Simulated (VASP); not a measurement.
# Cr in VASP: further runs

Runs on Cr. Level: PBE. Tasks: single point.

Everything below comes from runs of VASP 6.6.1. Logs are shortened: lines on timing, memory, paths and dates and some standing lists are left out, and cuts for length are marked.

**1. The cell of the first run**

The structure is cubic, space group Im-3m (No. 229). The conventional cell has a = 2.848 Å, b = 2.848 Å, c = 2.848 Å, α = 90.00°, β = 90.00°, γ = 90.00°. Cr (site symmetry m-3m) has 14 Cr at 2.47 to 2.85 Å within 3.3 Å.

**2. Single point, PBE**

INCAR reads:

```
ALGO = Normal ; EDIFF = 1E-6
ENCUT = 520 ; GGA = PE
ISIF = 2 ; ISMEAR = 1
LASPH = True ; LCHARG = False
LREAL = False ; LWAVE = False
NBANDS = 19 ; NELM = 60
PREC = Accurate ; SIGMA = 0.1
```

KPOINTS reads:

```
k-points
0
Gamma
  18 18 18
```

POSCAR reads:

```
Cr
1.0
    2.8479123140      0.0000000000      0.0000000000
    0.0000000000      2.8479123140      0.0000000000
    0.0000000000      0.0000000000      2.8479123140
Cr
2
Direct
    0.0000000000      0.0000000000      0.0000000000
    0.5000000000      0.5000000000      0.5000000000
```

Potentials or basis: VASP PAW PBE potentials, release 64 (Cr_pv).

Started as:

```sh
$ cat potpaw_PBE.64/Cr_pv/POTCAR > POTCAR
$ mpirun -np 1 vasp_std > vasp.out
```

OUTCAR:

```text
EDIFF = 1E-6
   ENCUT = 520
   GGA = PE
   ISIF = 2
   ISMEAR = 1
   LASPH = True
   LREAL = False
   NELM = 60
   PREC = Accurate

 ion  position               nearest neighbor table
   1  0.000  0.000  0.000-   2 2.47   2 2.47   2 2.47   2 2.47   2 2.47   2 2.47   2 2.47   2 2.47

   2  0.500  0.500  0.500-   1 2.47   1 2.47   1 2.47   1 2.47   1 2.47   1 2.47   1 2.47   1 2.47

  LATTYP: Found a simple cubic cell.
 ALAT       =     2.8479123140

  Lattice vectors:

 A1 = (   2.8479123140,   0.0000000000,   0.0000000000)
 A2 = (   0.0000000000,   2.8479123140,   0.0000000000)
 A3 = (   0.0000000000,   0.0000000000,   2.8479123140)

Analysis of symmetry for initial positions (statically):
=====================================================================
 Subroutine PRICEL returns following result:

  LATTYP: Found a body centered cubic cell.
 ALAT       =     2.8479123140

  Lattice vectors:

 A1 = (   1.4239561570,   1.4239561570,  -1.4239561570)
 A2 = (  -1.4239561570,   1.4239561570,   1.4239561570)
 A3 = (   1.4239561570,  -1.4239561570,   1.4239561570)

   2 primitive cells build up your supercell.

 Routine SETGRP: Setting up the symmetry group for a
 simple cubic supercell.

 Subroutine GETGRP returns: Found 48 space group operations
 (whereof 48 operations were pure point group operations)
 out of a pool of 48 trial point group operations.

The static configuration has the point symmetry O_h .

Analysis of symmetry for dynamics (positions and initial velocities):
=====================================================================
 Subroutine PRICEL returns following result:

  LATTYP: Found a body centered cubic cell.
 ALAT       =     2.8479123140

  Lattice vectors:

 A1 = (   1.4239561570,   1.4239561570,  -1.4239561570)
 A2 = (  -1.4239561570,   1.4239561570,   1.4239561570)
 A3 = (   1.4239561570,  -1.4239561570,   1.4239561570)

   2 primitive cells build up your supercell.

 Routine SETGRP: Setting up the symmetry group for a
 simple cubic supercell.

 Subroutine GETGRP returns: Found 48 space group operations
 (whereof 48 operations were pure point group operations)
 out of a pool of 48 trial point group operations.

The dynamic configuration has the point symmetry O_h .

 Subroutine INISYM returns: Found 48 space group operations
 (whereof 48 operations are pure point group operations),
 and found     2 'primitive' translations

----------------------------------------------------------------------------------------

                                     Primitive cell

  volume of cell :      11.5491

  direct lattice vectors                    reciprocal lattice vectors
     1.423956157  1.423956157 -1.423956157     0.351134406  0.351134406  0.000000000
    -1.423956157  1.423956157  1.423956157    -0.000000000  0.351134406  0.351134406
     1.423956157 -1.423956157  1.423956157     0.351134406  0.000000000  0.351134406

  length of vectors
     2.466364412  2.466364412  2.466364412     0.496579040  0.496579040  0.496579040

  position of ions in fractional coordinates (direct lattice)
     0.000000000  0.000000000  0.000000000

  ion indices of the primitive-cell ions
   primitive index   ion index
                 1           1

----------------------------------------------------------------------------------------

 KPOINTS: k-points

Automatic generation of k-mesh.
 Grid dimensions read from file:
 generate k-points for:   18   18   18

 Generating k-lattice:

  Cartesian coordinates                     Fractional coordinates (reciprocal lattice)
     0.019507467  0.000000000  0.000000000     0.055555556  0.000000000  0.000000000
     0.000000000  0.019507467  0.000000000     0.000000000  0.055555556  0.000000000
     0.000000000  0.000000000  0.019507467     0.000000000  0.000000000  0.055555556

  Length of vectors
     0.019507467  0.019507467  0.019507467

  Shift w.r.t. Gamma in fractional coordinates (k-lattice)
     0.000000000  0.000000000  0.000000000

 Subroutine IBZKPT returns following result:
 ===========================================

 Found    220 irreducible k-points:

 Following reciprocal coordinates:
            Coordinates               Weight
  0.000000  0.000000  0.000000      1.000000
  0.055556  0.000000  0.000000      6.000000
  0.111111  0.000000  0.000000      6.000000
  0.166667  0.000000  0.000000      6.000000
  0.222222  0.000000  0.000000      6.000000
  0.277778  0.000000  0.000000      6.000000
[... 16 lines left out ...]
  0.277778  0.111111  0.000000     24.000000
  0.333333  0.111111  0.000000     24.000000
 [... further k-points ...]
   k-points           NKPTS =    220   k-points in BZ     NKDIM =    220   number of bands    NBANDS=     19
   number of dos      NEDOS =    301   number of ions     NIONS =      2
   total plane-waves  NPLWV =  13824
   dimension x,y,z NGX =    24 NGY =   24 NGZ =   24
   dimension x,y,z NGXF=    48 NGYF=   48 NGZF=   48
   ions per type =               2
   NGX,Y,Z   is equivalent  to a cutoff of  14.01, 14.01, 14.01 a.u.
   NGXF,Y,Z  is equivalent  to a cutoff of  28.02, 28.02, 28.02 a.u.
 SYSTEM =  unknown system
   PREC   = accura    normal or accurate (medium, high low for compatibility)
   ISTART =      0    job   : 0-new  1-cont  2-samecut
   ICHARG =      2    charge: 1-file 2-atom 10-const
   ISPIN  =      1    spin polarized calculation?
   LNONCOLLINEAR =      F non collinear calculations
   LSORBIT =      F    spin-orbit coupling
   LASPH  =      T    aspherical Exc in radial PAW
   ENCUT  =  520.0 eV  38.22 Ry    6.18 a.u.   5.30  5.30  5.30*2*pi/ulx,y,z
   NELM   =     60;   NELMIN=  2; NELMDL= -5     # of ELM steps
   EDIFF  = 0.1E-05   stopping-criterion for ELM
   LREAL  =      F    real-space projection
   EDIFFG = 0.1E-04   stopping-criterion for IOM
   NSW    =      0    number of steps for IOM
   IBRION =     -1    ionic relax: 0-MD 1-quasi-New 2-CG
   NFREE  =      0    steps in history (QN), initial steepest desc. (CG)
   ISIF   =      2    stress and relaxation
   ISYM   =      2    0-nonsym 1-usesym 2-fastsym
   POTIM  = 0.5000    time-step for ionic-motion
   TEBEG  =    0.0;   TEEND  =   0.0 temperature during run
   PSTRESS=    0.0 pullay stress
   NELECT =      24.0000    total number of electrons
   NUPDOWN=      -1.0000    fix difference up-down
   EMIN   =  10.00;   EMAX   =-10.00  energy-range for DOS
   EFERMI =   0.00;   METHOD = LEGACY
   ISMEAR =     1;   SIGMA  =   0.10  broadening in eV -4-tet -1-fermi 0-gaus
   EFERMI_NEDOS =   21; number of points for ismear=-14 and -15
   IALGO  =     38    algorithm
   IMIX   =      4    mixing-type and parameters
     AMIX     =   0.40;   BMIX     =  1.00
     AMIX_MAG =   1.60;   BMIX_MAG =  1.00
  volume/ion in A,a.u.               =      11.55        77.94
  Fermi-wavevector in a.u.,A,eV,Ry     =   1.658130  3.133412 37.407801  2.749396
  Thomas-Fermi vector in A             =   2.745764
   LORBIT       =      0    0 simple, 1 ext, 2 COOP (PROOUT), +10 PAW based schemes
   GGA     = PE    functional components
   LHFCALC =     F    Hartree Fock is set to
   AEXX    =    0.0000 exact exchange contribution
   IVDW    =     0    specifies the selected vdW correction
   LEPSILON=     F    determine dielectric tensor
   LRPA    =     F    only Hartree local field effects (RPA)
 non-spin polarized calculation
 Methfessel and Paxton  Order N= 1 SIGMA  =   0.10
  energy-cutoff  :      520.00
  volume of cell :       23.10
 maximum number of plane-waves:       639
 NGX is ok and might be reduce to    24
   NGX = 11   NGY = 11   NGZ = 11

 number of electron      23.9999986 magnetization

 Free energy of the ion-electron system (eV)
  ---------------------------------------------------
  ext. energy  EPLUGINS =         0.00000000
  ---------------------------------------------------
  free energy    TOTEN  =       -19.03098784 eV

  energy without entropy =      -19.03129480  energy(sigma->0) =      -19.03109016

 E-fermi :  10.9905     XC(G=0): -13.6747

 val. band max:       10.9889814975   @ k =   0.4444   0.1111   0.1111
 cond. band min:      10.9914504804   @ k =   0.4444   0.1111   0.0000
 fundamental gap:      0.0024689830
 Fermi energy:        10.9904640503

 k-point     1 :       0.0000    0.0000    0.0000
  band No.  band energies     occupation
      1     -32.3809      2.00000
      2     -32.3809      2.00000
      3     -32.3809      2.00000
      4     -31.7521      2.00000
      5     -31.7521      2.00000
      6     -31.7521      2.00000
[... 11 lines left out ...]
     18      18.0780      0.00000
     19      18.0815      0.00000

 k-point     2 :       0.0556    0.0000    0.0000
  band No.  band energies     occupation
      1     -32.3812      2.00000
      2     -32.3758      2.00000
      3     -32.3758      2.00000
      4     -31.7622      2.00000
      5     -31.7565      2.00000
      6     -31.7565      2.00000
[... 11 lines left out ...]
     18      18.0777      0.00000
     19      18.0815      0.00000

 k-point     3 :       0.1111    0.0000    0.0000
  band No.  band energies     occupation
      1     -32.3818      2.00000
      2     -32.3608      2.00000
      3     -32.3608      2.00000
      4     -31.7919      2.00000
      5     -31.7698      2.00000
      6     -31.7698      2.00000
[... 11 lines left out ...]
     18      18.0771      0.00000
     19      18.0814      0.00000

 k-point     4 :       0.1667    0.0000    0.0000
  band No.  band energies     occupation
      1     -32.3813      2.00000
      2     -32.3364      2.00000
      3     -32.3364      2.00000
      4     -31.8386      2.00000
      5     -31.7916      2.00000
      6     -31.7916      2.00000
[... 407 lines left out ...]
     18      18.0631      0.00000
     19      18.0813      0.00000

 k-point    23 :       0.2778    0.1111    0.0000
  band No.  band energies     occupation
      1     -32.4371      2.00000
      2     -32.2493      2.00000
      3     -32.1870      2.00000
      4     -32.0640      2.00000
      5     -31.8690      2.00000
      6     -31.8036      2.00000
[... 11 lines left out ...]
     18      17.1375      0.00000
     19      18.0826      0.00000

 k-point    24 :       0.3333    0.1111    0.0000
  band No.  band energies     occupation
      1     -32.4280      2.00000
      2     -32.2054      2.00000
      3     -32.1387      2.00000
      4     -32.1376      2.00000
      5     -31.9094      2.00000
      6     -31.8391      2.00000
[... 11 lines left out ...]
     18      16.0008      0.00000
     19      18.0813      0.00000

 [... further k-points ...]

------------------------ aborting loop because EDIFF is reached ----------------------------------------

  FORCE on cell =-STRESS in cart. coord.  units (eV):
  Direction    XX          YY          ZZ          XY          YZ          ZX
  --------------------------------------------------------------------------------------
  -------------------------------------------------------------------------------------
  Total       -0.0757627     -0.0757627     -0.0757627      0.0000000      0.0000000     -0.0000000
  in kB       -5.2551659     -5.2551659     -5.2551659      0.0000000      0.0000000     -0.0000000
  external PRESSURE =      -5.2551659 kB  Pullay stress =       0.0000000 kB

 VOLUME and BASIS-vectors are now :
 -----------------------------------------------------------------------------
  energy-cutoff  :      520.00
  volume of cell :       23.10
      direct lattice vectors                 reciprocal lattice vectors
     2.847912314  0.000000000  0.000000000     0.351134406  0.000000000  0.000000000
     0.000000000  2.847912314  0.000000000     0.000000000  0.351134406  0.000000000
     0.000000000  0.000000000  2.847912314     0.000000000  0.000000000  0.351134406

 POSITION                                       TOTAL-FORCE (eV/Angst)
 -----------------------------------------------------------------------------------
      0.00000      0.00000      0.00000         0.000000      0.000000      0.000000
      1.42396      1.42396      1.42396        -0.000000     -0.000000     -0.000000
 -----------------------------------------------------------------------------------
    total drift:                                0.000000      0.000000     -0.000000

  FREE ENERGIE OF THE ION-ELECTRON SYSTEM (eV)
  ---------------------------------------------------
  free  energy   TOTEN  =       -19.0309878421 eV

  energy  without entropy=      -19.0312947984  energy(sigma->0) =      -19.03109016
```

Wall time 25 s (1 thread of Intel Xeon 6975P-C (Granite Rapids), shared host); peak memory 0.19 GiB.

Results:

- Free energy: -19.0310 eV
- Pressure: -0.5 GPa
- Band gap on the k mesh: zero (band 12 reaches 12.09 eV, above the bottom of band 13 at 10.57 eV)

Caveat: the run has no spin polarisation.

**3. Single point, PBE**

This run uses another cell than the first one, of 11.47 Å³/atom, 0.993 times its volume.

INCAR reads:

```
SYSTEM = Cr
PREC = Accurate
ENCUT = 520
EDIFF = 1E-6
ISMEAR = 1
SIGMA = 0.1
LREAL = .False.
LASPH = .True.
NELM = 60
ALGO = Fast
ISIF = 2
LWAVE = .False.
LCHARG = .True.
GGA = PE
LELF = .True.
LVHAR = .True.
NBANDS = 19
```

KPOINTS reads:

```
regular mesh
0
Gamma
  18 18 18
  0 0 0
```

POSCAR reads:

```
Cr
1.0
    2.8336727524      0.0000000000      0.0000000000
    0.0000000000      2.8336727524      0.0000000000
    0.0000000000      0.0000000000      2.8558927701
Cr
2
Direct
    0.0000000000      0.0000000000      0.0000000000
    0.5000000000      0.5000000000      0.5000000000
```

Potentials or basis: VASP PAW PBE potentials, release 64 (Cr_pv).

Started as:

```sh
$ cat potpaw_PBE.64/Cr_pv/POTCAR > POTCAR
$ mpirun -np 1 vasp_std > vasp.out
```

It took 78 s on 1 thread of Intel Xeon 6975P-C (Granite Rapids), shared host; peak memory 0.3 GiB.

It converged, with:

* Free energy: -19.0294 eV
* Pressure: 1.4 GPa
* Band gap on the k mesh: zero (band 12 reaches 12.26 eV, above the bottom of band 13 at 10.68 eV)

Stress tensor (GPa, compression positive):
```
 2.34  0.00  0.00
 0.00  2.34  0.00
 0.00  0.00 -0.52
```

Levels at points of the mesh, in eV from the Fermi level:
```
           k point  band 8  band 9  band 10  band 11  band 12  band 13  band 14  band 15  band 16  band 17
(0.00, 0.00, 0.00)   -4.39   -4.36    -0.96    -0.96    -0.89     1.10     1.17     2.44     2.46     2.46
(0.50, 0.00, 0.00)   -3.97   -1.84    -1.84    -0.47    -0.47    -0.42    -0.42     0.66     0.66     2.59
(0.50, 0.50, 0.00)   -4.49   -2.55    -2.55     1.17     1.17     1.18     1.18     1.50     1.50     2.85
(0.00, 0.00, 0.50)   -4.02   -1.86    -1.86    -0.40    -0.40    -0.40    -0.40     0.68     0.68     2.48
(0.50, 0.00, 0.50)   -4.48   -2.47    -2.47     1.09     1.09     1.11     1.11     1.47     1.47     2.84
(0.50, 0.50, 0.50)   -2.39   -2.35    -2.35    -2.35    -2.35     1.52     1.52     1.56     1.56     7.34
```

Caveat: the run has no spin polarisation.

**4. Single point, PBE**

This run uses another cell than the first one, of 11.46 Å³/atom, 0.993 times its volume.

INCAR reads:

```
SYSTEM = Cr
  PREC = Accurate
  ENCUT = 520
  EDIFF = 1E-7
  ISMEAR = 1
  SIGMA = 0.1
  LREAL = .FALSE.
  LASPH = .TRUE.
  NELM = 80
  ALGO = Fast
  ISIF = 2
  LWAVE = .FALSE.
  LCHARG = .FALSE.
  GGA = PE
  NBANDS = 19
```

KPOINTS reads:

```
Automatic mesh
0
G
  18 18 18
  0 0 0
```

Edit POSCAR of step 3 so:

```diff
@@ -4,3 +4,3 @@
     0.0000000000      2.8336727524      0.0000000000
-    0.0000000000      0.0000000000      2.8558927701
+    0.0000000000      0.0000000000      2.8550320947
 Cr
```

Started as:

```sh
$ cat potpaw_PBE.64/Cr_pv/POTCAR > POTCAR
$ mpirun -np 1 vasp_std > vasp.out
```

Run time: 84 s. Hardware: 1 thread of Intel Xeon 6975P-C (Granite Rapids), shared host; peak memory 0.29 GiB.

The run converged. Its results:

```yaml
Free_energy: -19.0294 eV
Pressure: 1.5 GPa
Band_gap_on_the_k_mesh: zero (band 12 reaches 12.26 eV, above the bottom of band 13 at 10.68 eV)
```

Stress tensor (GPa, compression positive):
```
 2.37  0.00  0.00
 0.00  2.37  0.00
 0.00  0.00 -0.39
```

Levels at points of the mesh, in eV from the Fermi level:
```csv
k point,band 9,band 10,band 11,band 12,band 13,band 14,band 15,band 16
"(0.00, 0.00, 0.00)",-4.36,-0.96,-0.96,-0.90,1.10,1.17,2.44,2.46
"(0.50, 0.00, 0.00)",-1.84,-1.84,-0.47,-0.47,-0.42,-0.42,0.66,0.66
"(0.50, 0.50, 0.00)",-2.55,-2.55,1.16,1.16,1.18,1.18,1.50,1.50
"(0.00, 0.00, 0.50)",-1.86,-1.86,-0.41,-0.41,-0.41,-0.41,0.68,0.68
"(0.50, 0.00, 0.50)",-2.48,-2.48,1.09,1.09,1.11,1.11,1.47,1.47
"(0.50, 0.50, 0.50)",-2.35,-2.35,-2.35,-2.35,1.52,1.52,1.56,1.56
```

Caveat: the run has no spin polarisation. Spin polarisation is off, so any magnetic state and its effect on volume and gap are missing.

**5. Single point, PBE**

This run uses another cell than the first one, of 11.63 Å³/atom, 1.007 times its volume.

INCAR reads:

```
SYSTEM = Cr
PREC     = Accurate       ! precision mode
ENCUT    = 520            ! plane-wave cutoff, eV
EDIFF    = 1E-6           ! SCF threshold, eV
ISMEAR   = 1              ! smearing method
SIGMA    = 0.1            ! smearing width, eV
LREAL    = .FALSE.        ! projectors in reciprocal space
LASPH    = .TRUE.         ! aspherical terms in the spheres
NELM     = 60             ! most SCF steps
ALGO     = Fast           ! electronic algorithm
ISIF     = 2              ! what is computed and relaxed
LWAVE    = .FALSE.        ! write WAVECAR
LCHARG   = .FALSE.        ! write CHGCAR
GGA      = PE             ! functional
NBANDS   = 19             ! bands
```

KPOINTS is that of step 4.

POSCAR reads:

```
Cr
1.0
    2.8621518755      0.0000000000      0.0000000000
    0.0000000000      2.8621518755      0.0000000000
    0.0000000000      0.0000000000      2.8400182007
Cr
2
Direct
    0.0000000000      0.0000000000      0.0000000000
    0.5000000000      0.5000000000      0.5000000000
```

Started as:

```sh
$ cat potpaw_PBE.64/Cr_pv/POTCAR > POTCAR
$ mpirun -np 1 vasp_std > vasp.out
```

It took 85 s on 1 thread of Intel Xeon 6975P-C (Granite Rapids), shared host; peak memory 0.29 GiB.

It converged, with:

| Quantity | Value |
| --- | --- |
| Free energy | -19.0285 eV |
| Pressure | -2.2 GPa |
| Band gap on the k mesh | zero (band 12 reaches 11.99 eV, above the bottom of band 13 at 10.44 eV) |

Stress tensor (GPa, compression positive):
```
-3.15  0.00  0.00
 0.00 -3.15  0.00
 0.00  0.00 -0.42
```

Levels at points of the mesh, in eV from the Fermi level:
```
           k point  band 10  band 11  band 12  band 13  band 14  band 15
(0.00, 0.00, 0.00)    -0.96    -0.90    -0.90     1.08     1.15     2.40
(0.50, 0.00, 0.00)    -1.81    -0.43    -0.43    -0.38    -0.38     0.66
(0.50, 0.50, 0.00)    -2.40     1.04     1.04     1.07     1.07     1.43
(0.00, 0.00, 0.50)    -1.78    -0.44    -0.44    -0.44    -0.44     0.64
(0.50, 0.00, 0.50)    -2.47     1.11     1.11     1.13     1.13     1.47
(0.50, 0.50, 0.50)    -2.34    -2.30    -2.30     1.49     1.49     1.53
```

Caveat: the run has no spin polarisation. Spin polarisation is off, so any magnetic state and its effect on volume and gap are missing.

**6. Summary**

| cell | gap on the mesh (eV) | pressure (GPa) |
| --- | --- | --- |
| a = 2.848 Å, 2 atoms | none | -0.5 |
| a = 2.834, b = 2.834, c = 2.856 Å, 2 atoms | none | 1.4 |
| a = 2.834, b = 2.834, c = 2.855 Å, 2 atoms | none | 1.5 |
| a = 2.862, b = 2.862, c = 2.840 Å, 2 atoms | none | -2.2 |

Alike in all rows: task single point; level PBE; potentials or basis VASP PAW PBE potentials, release 64 (Cr_pv); no spin polarisation; k mesh 18 × 18 × 18; cutoff (eV) 520; smearing methfessel-paxton 0.1 eV.

Caveats: the run has no spin polarisation.

Absolute energies hang on the potentials; compare differences alone.
